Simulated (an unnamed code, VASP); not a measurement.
One calculation of In3Sb, two programs

```xyz
4
Lattice="-2.4772 2.4772 4.5851 2.4772 -2.4772 4.5851 2.4772 2.4772 -4.5851" Properties=species:S:1:pos:R:3 pbc="T T T"
In    0.0000    2.4772    2.2926
In    2.4772    0.0000    2.2926
In    0.0000    0.0000    0.0000
Sb    0.0000    0.0000    4.5851
```

Alike in both runs: functional PBE; k mesh 14 × 14 × 14; occupations gaussian, width 0.1 eV; no spin polarisation.

The unnamed code relaxed the structure, and its values are those at the end. VASP's run is a single point on that final structure, the one shown.

```csv
,VASP,unnamed code
version,VASP 6.6.1,unnamed code
potentials or method,"VASP PAW PBE potentials, release 64 (In_d, Sb)","scalar-relativistic, plane waves, PAW"
plane-wave cutoff (eV),500,420
valence electrons in the cell,44,54
```

```csv
,VASP,unnamed code,unnamed code less VASP
gap on the k mesh at the Fermi level (eV),none,none,-
pressure (GPa),-0.1,0.0,+0.07
```

A gap of «none» marks a metal or a gap that the smearing closes. The functional is the same, so the differences come from potentials, cutoffs and numerics. VASP's potentials hold 44 valence electrons a cell and the unnamed code's 54, so a difference there can come from the potentials and not from the codes.

Neither program's run includes spin-orbit coupling.

Run times:

- unnamed code: 49 s of wall time on 1 thread of an Intel Xeon Gold 6455B (Sapphire Rapids), started by `dft run input.yaml --threads 1 --pin off --max-ram 3072MiB --backend cpu --events-out ev --progress --plain --runs-dir out`.

Each time is that of a single run on a host shared with other jobs, which can slow it. The unnamed code's time covers its whole relaxation, of 2 steps. The unnamed code was a development build.
